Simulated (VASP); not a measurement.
# Si (a cell with a defect) in VASP: a series of runs, part 2 of 2

VASP 6.6.1. Earlier steps stand in the parts before.

**3. Single point, PBE**

File INCAR:

```
SYSTEM = Si
ALGO     = Normal         ! electronic algorithm
EDIFF    = 1E-6           ! SCF threshold, eV
ENCUT    = 520            ! plane-wave cutoff, eV
GGA      = PE             ! functional
ISIF     = 2              ! what is computed and relaxed
ISMEAR   = 0              ! smearing method
LASPH    = .TRUE.         ! aspherical terms in the spheres
LCHARG   = .TRUE.         ! write CHGCAR
LELF     = .TRUE.         ! ELF
LREAL    = Auto         
LVHAR    = .TRUE.       
LWAVE    = .FALSE.        ! write WAVECAR
NBANDS   = 48             ! bands
NELM     = 100            ! most SCF steps
PREC     = Accurate       ! precision mode
SIGMA    = 0.02           ! smearing width, eV
```

File KPOINTS:

```
k-points
0
G
  2 2 2
  0 0 0
```

File POSCAR:

```
Si
1.0
    0.0000000000      5.4300000000      5.4300000000
    5.4300000000      0.0000000000      5.4300000000
    5.4300000000      5.4300000000      0.0000000000
Si
17
Direct
   -0.0060979534     -0.0060724219      0.0174323365
    0.1098416904      0.1099025558      0.1581364564
    0.0231252215      0.0231698363      0.5219682285
    0.1508381380      0.1508315846      0.6511096045
   -0.0149018037      0.5039875896      0.0027522422
    0.1161251576      0.6233379749      0.1231397460
   -0.0054176637      0.5173277426      0.4937836871
    0.1105371348      0.6590504693      0.6088040813
    0.5039403410     -0.0148706199      0.0027549829
    0.6233163866      0.1161405479      0.1231277623
    0.5173297169     -0.0054107530      0.4937658043
    0.6590144719      0.1105793876      0.6087860831
    0.4879142957      0.4879281565     -0.0125724079
    0.6129416769      0.6129740710      0.1121422323
    0.5040169128      0.5040667014      0.4843063278
    0.6238286774      0.6238376922      0.6156277750
    0.2963945393      0.2964058052      0.7961658978
```

Potentials or basis: VASP PAW PBE potentials, release 64 (Si).

The run is started by

```sh
> cat potpaw_PBE.64/Si/POTCAR > POTCAR
> mpirun -np 1 vasp_std > vasp.out
```

OUTCAR:

```text
SYSTEM = Si
   EDIFF = 1E-6
   ENCUT = 520
   GGA = PE
   ISIF = 2
   ISMEAR = 0
   LASPH = .TRUE.
   LREAL = Auto
   NELM = 100
   PREC = Accurate

 ion  position               nearest neighbor table
   1  0.994  0.994  0.017-  10 2.33   6 2.33   2 2.34   4 2.34
   2  0.110  0.110  0.158-   3 2.33   1 2.34  17 2.43   5 2.48   9 2.48
   3  0.023  0.023  0.522-   2 2.33  12 2.33   8 2.33   4 2.41
   4  0.151  0.151  0.651-   1 2.34  11 2.34   7 2.34   3 2.41  17 2.73
   5  0.985  0.504  0.003-   6 2.33  14 2.34  17 2.39   8 2.48   2 2.48
   6  0.116  0.623  0.123-   5 2.33   1 2.33   7 2.33  13 2.34
   7  0.995  0.517  0.494-   6 2.33  16 2.33   8 2.34   4 2.34
   8  0.111  0.659  0.609-   3 2.33   7 2.34  17 2.44  15 2.47   5 2.48
   9  0.504  0.985  0.003-  10 2.33  14 2.34  17 2.39  12 2.48   2 2.48
  10  0.623  0.116  0.123-   9 2.33   1 2.33  11 2.33  13 2.34
  11  0.517  0.995  0.494-  10 2.33  16 2.33  12 2.34   4 2.34
  12  0.659  0.111  0.609-   3 2.33  11 2.34  17 2.44  15 2.47   9 2.48
  13  0.488  0.488  0.987-  10 2.34   6 2.34  16 2.34  14 2.35
  14  0.613  0.613  0.112-   9 2.34   5 2.34  15 2.34  13 2.35
  15  0.504  0.504  0.484-  16 2.33  14 2.34  17 2.39   8 2.47  12 2.47
  16  0.624  0.624  0.616-  15 2.33  11 2.33   7 2.33  13 2.34
  17  0.296  0.296  0.796-   9 2.39   5 2.39  15 2.39   2 2.43  12 2.44   8 2.44   4 2.73
[... 210 lines left out ...]
      4      -3.6261      2.00000
      5      -3.3651      2.00000
      6      -2.6000      2.00000
[... 381 lines left out ...]
     45      10.3134      0.00000
     46      10.4330      0.00000
 [bands above 46 left out]

------------------------ aborting loop because EDIFF is reached ----------------------------------------

  FORCE on cell =-STRESS in cart. coord.  units (eV):
  Direction    XX          YY          ZZ          XY          YZ          ZX
  --------------------------------------------------------------------------------------
  -------------------------------------------------------------------------------------
  Total        9.1024257      9.1029064      9.0745666     -0.5043425     -0.5280398     -0.5290325
  in kB       45.5447414     45.5471469     45.4053463     -2.5235195     -2.6420907     -2.6470577
  external PRESSURE =      45.4990782 kB  Pullay stress =       0.0000000 kB

 VOLUME and BASIS-vectors are now :
 -----------------------------------------------------------------------------
  energy-cutoff  :      520.00
  volume of cell :      320.21
      direct lattice vectors                 reciprocal lattice vectors
     0.000000000  5.430000000  5.430000000    -0.092081031  0.092081031  0.092081031
     5.430000000  0.000000000  5.430000000     0.092081031 -0.092081031  0.092081031
     5.430000000  5.430000000  0.000000000     0.092081031  0.092081031 -0.092081031

 POSITION                                       TOTAL-FORCE (eV/Angst)
 -----------------------------------------------------------------------------------
      5.49168      5.49155     10.79391        -0.001623     -0.001354      0.012684
      1.45545      1.45512      1.19321         0.022219      0.022432      0.003641
      2.96010      2.95986      0.25138        -0.014839     -0.014425     -0.020389
      4.35454      4.35458      1.63807        -0.018905     -0.019628      0.002620
      2.75160      5.36403      8.08574        -0.010461     -0.004320     -0.010173
      4.05337      1.29921      4.01528        -0.017914      0.011743      0.008910
[... 9 lines left out ...]
      6.73030      6.73025      6.77483         0.007289      0.007430     -0.020858
      5.93266      5.93260      3.21891        -0.006080     -0.006837      0.016475
 -----------------------------------------------------------------------------------
    total drift:                                0.004433      0.004482      0.003405

  FREE ENERGIE OF THE ION-ELECTRON SYSTEM (eV)
  ---------------------------------------------------
  free  energy   TOTEN  =       -87.6967571004 eV

  energy  without entropy=      -87.6949402705  energy(sigma->0) =      -87.69584869
```

OSZICAR:

```text
N       E                     dE             d eps       ncg     rms          rms(c)
DAV:   1     0.164171221605E+03    0.16417E+03   -0.26103E+04   768   0.117E+03
DAV:   2    -0.738095147984E+02   -0.23798E+03   -0.22565E+03   920   0.171E+02
DAV:   3    -0.889820411625E+02   -0.15173E+02   -0.14757E+02   992   0.376E+01
DAV:   4    -0.893128434344E+02   -0.33080E+00   -0.32938E+00   952   0.675E+00
DAV:   5    -0.893209355053E+02   -0.80921E-02   -0.80882E-02   968   0.103E+00    0.145E+01
DAV:   6    -0.881256584269E+02    0.11953E+01   -0.11171E+00   920   0.327E+00    0.879E+00
DAV:   7    -0.876881184401E+02    0.43754E+00   -0.11464E+00   944   0.320E+00    0.123E+00
DAV:   8    -0.876946302060E+02   -0.65118E-02   -0.78270E-02   896   0.996E-01    0.496E-01
DAV:   9    -0.876954327443E+02   -0.80254E-03   -0.12224E-02   976   0.383E-01    0.268E-01
DAV:  10    -0.876963801530E+02   -0.94741E-03   -0.41476E-03   888   0.219E-01    0.110E-01
DAV:  11    -0.876966785170E+02   -0.29836E-03   -0.53367E-04   920   0.871E-02    0.663E-02
DAV:  12    -0.876967411859E+02   -0.62669E-04   -0.99625E-05   904   0.364E-02    0.203E-02
DAV:  13    -0.876967555260E+02   -0.14340E-04   -0.30001E-05   896   0.204E-02    0.502E-03
DAV:  14    -0.876967571357E+02   -0.16097E-05   -0.29922E-06   832   0.604E-03    0.295E-03
DAV:  15    -0.876967571004E+02    0.35301E-07   -0.65327E-07   592   0.317E-03
   1 F= -.87696757E+02 E0= -.87695849E+02  d E =-.181683E-02
```

stdout:

```text
POSCAR found type information on POSCAR Si
 POSCAR found :  1 types and      17 ions
 scaLAPACK will be used
 LDA part: xc-table for (Slater+PW92), standard interpolation
 POSCAR, INCAR and KPOINTS ok, starting setup
 FFT: planning ... GRIDC
 FFT: planning ... GRID_SOFT
 FFT: planning ... GRID
 WAVECAR not read
 entering main loop
```

Wall time 2.5 min (1 thread of Intel Xeon Platinum 8488C (Sapphire Rapids), shared host); peak memory 0.46 GiB.

Results:

```
Free energy            : -87.6968 eV
Pressure               : 4.5 GPa
Largest force          : 0.032 eV/Å
Band gap on the k mesh : 0.04 eV
```

Forces in eV/Å, atoms in the order of the input:
```
Si  -0.002 -0.001  0.013
Si   0.022  0.022  0.004
Si  -0.015 -0.014 -0.020
Si  -0.019 -0.020  0.003
Si  -0.010 -0.004 -0.010
Si  -0.018  0.012  0.009
Si   0.004  0.004 -0.007
Si   0.017  0.008  0.014
Si  -0.005 -0.010 -0.010
Si   0.012 -0.018  0.009
Si   0.004  0.004 -0.007
Si   0.008  0.018  0.014
Si   0.000  0.000  0.009
Si   0.005  0.005  0.001
Si  -0.005 -0.005 -0.018
Si   0.007  0.007 -0.021
Si  -0.006 -0.007  0.016
```

Levels at points of the mesh, in eV from the valence-band top:
| k point | band 32 | band 33 | band 34 | band 35 | band 36 | band 37 |
| --- | --- | --- | --- | --- | --- | --- |
| (0.00, 0.00, 0.00) | -0.63 | -0.62 | -0.41 | 0.04 | 0.05 | 0.36 |
| (0.50, 0.00, 0.00) | -1.28 | -0.78 | -0.15 | 0.31 | 0.74 | 1.01 |
| (0.00, 0.50, 0.00) | -1.28 | -0.78 | -0.15 | 0.31 | 0.74 | 1.01 |
| (0.00, 0.00, 0.50) | -1.28 | -0.78 | -0.14 | 0.31 | 0.74 | 1.01 |
| (0.50, 0.50, 0.50) | -1.21 | -1.21 | -0.12 | 0.48 | 0.49 | 1.30 |
| (0.50, 0.50, 0.00) | -1.64 | -0.57 | 0.00 | 0.51 | 1.44 | 1.57 |
| (0.00, 0.50, 0.50) | -1.64 | -0.57 | 0.00 | 0.51 | 1.44 | 1.57 |
| (0.50, 0.00, 0.50) | -1.64 | -0.57 | 0.00 | 0.51 | 1.44 | 1.57 |

Caveat: the k points lie up to 0.50 Å⁻¹ apart.

**4. Single point, PBE**

File INCAR:

```
PREC = Accurate
ENCUT = 400
EDIFF = 1E-6
ISMEAR = 0
SIGMA = 0.02
LREAL = F
LASPH = T
NELM = 120
ALGO = Normal
ISIF = 2
LWAVE = F
LCHARG = F
GGA = PE
NBANDS = 48
GGA_COMPAT = F
```

File KPOINTS:

```
Automatic mesh
0
Gamma
  2 2 2
```

File POSCAR:

```
Si
1.0
    0.0000000000      5.4300000000      5.4300000000
    5.4300000000      0.0000000000      5.4300000000
    5.4300000000      5.4300000000      0.0000000000
Si
17
Direct
   -0.0060978821     -0.0060724678      0.0174323204
    0.1098416206      0.1099025783      0.1581364641
    0.0231251381      0.0231698895      0.5219682320
    0.1508381215      0.1508316759      0.6511095764
   -0.0149017495      0.5039875691      0.0027522099
    0.1161251381      0.6233380295      0.1231396869
   -0.0054175875      0.5173277164      0.4937837017
    0.1105372007      0.6590504604      0.6088040516
    0.5039404236     -0.0148706262      0.0027549724
    0.6233163904      0.1161405157      0.1231278085
    0.5173297422     -0.0054107735      0.4937658379
    0.6590144567      0.1105794659      0.6087860958
    0.4879142726      0.4879282689     -0.0125724678
    0.6129417127      0.6129741252      0.1121422652
    0.5040168508      0.5040667587      0.4843063536
    0.6238287293      0.6238375691      0.6156278085
    0.2963945672      0.2964058011      0.7961658379
```

The run is started by

```sh
> cat potpaw_PBE.64/Si/POTCAR > POTCAR
> mpirun -np 1 vasp_std > vasp.out
```

Wall time 3.7 min (1 thread of Intel Xeon 8481C, shared host); peak memory 0.34 GiB.

Results (log left out):

- Free energy: -87.6863 eV
- Pressure: 4.5 GPa
- Largest force: 0.033 eV/Å
- Band gap on the k mesh: 0.04 eV

Forces on the atoms (eV/Å):
```
Si  -0.001 -0.001  0.011
Si   0.023  0.023  0.004
Si  -0.014 -0.014 -0.019
Si  -0.018 -0.019  0.003
Si  -0.011 -0.005 -0.011
Si  -0.017  0.011  0.009
Si   0.004  0.003 -0.004
Si   0.018  0.008  0.013
Si  -0.005 -0.011 -0.011
Si   0.011 -0.017  0.009
Si   0.003  0.004 -0.005
Si   0.008  0.018  0.014
Si   0.000  0.000  0.007
Si   0.004  0.004 -0.001
Si  -0.006 -0.006 -0.017
Si   0.007  0.007 -0.020
Si  -0.005 -0.006  0.017
```

Stress tensor (GPa, compression positive):
```
 4.54 -0.25 -0.27
-0.25  4.54 -0.27
-0.27 -0.27  4.53
```

Levels at points of the mesh, in eV from the valence-band top:
```
           k point  band 32  band 33  band 34  band 35  band 36  band 37
(0.00, 0.00, 0.00)    -0.63    -0.62    -0.41     0.04     0.05     0.36
(0.50, 0.00, 0.00)    -1.28    -0.78    -0.15     0.31     0.74     1.01
(0.00, 0.50, 0.00)    -1.28    -0.78    -0.15     0.31     0.74     1.01
(0.00, 0.00, 0.50)    -1.28    -0.78    -0.14     0.31     0.74     1.01
(0.50, 0.50, 0.50)    -1.21    -1.21    -0.12     0.48     0.49     1.30
(0.50, 0.50, 0.00)    -1.64    -0.57     0.00     0.51     1.44     1.57
(0.00, 0.50, 0.50)    -1.64    -0.57     0.00     0.51     1.44     1.57
(0.50, 0.00, 0.50)    -1.64    -0.57     0.00     0.51     1.44     1.57
```

Caveat: the k points lie up to 0.50 Å⁻¹ apart.

**5. Summary**

| cell | cutoff (eV) | gap on the mesh (eV) | pressure (GPa) | largest force (eV/Å) |
| --- | --- | --- | --- | --- |
| as given, atomic positions A | 520 | none | 4.4 | 0.05 |
| as given, atomic positions B | 520 | 0.04 | 4.5 | 0.03 |
| as given, atomic positions B | 400 | 0.04 | 4.5 | 0.03 |

Alike in all rows: task single point; level PBE; potentials or basis VASP PAW PBE potentials, release 64 (Si); no spin polarisation; k mesh 2 × 2 × 2; smearing gaussian 0.02 eV.

Caveats: all runs use coarse meshes.

Absolute energies hang on the potentials; compare differences alone.
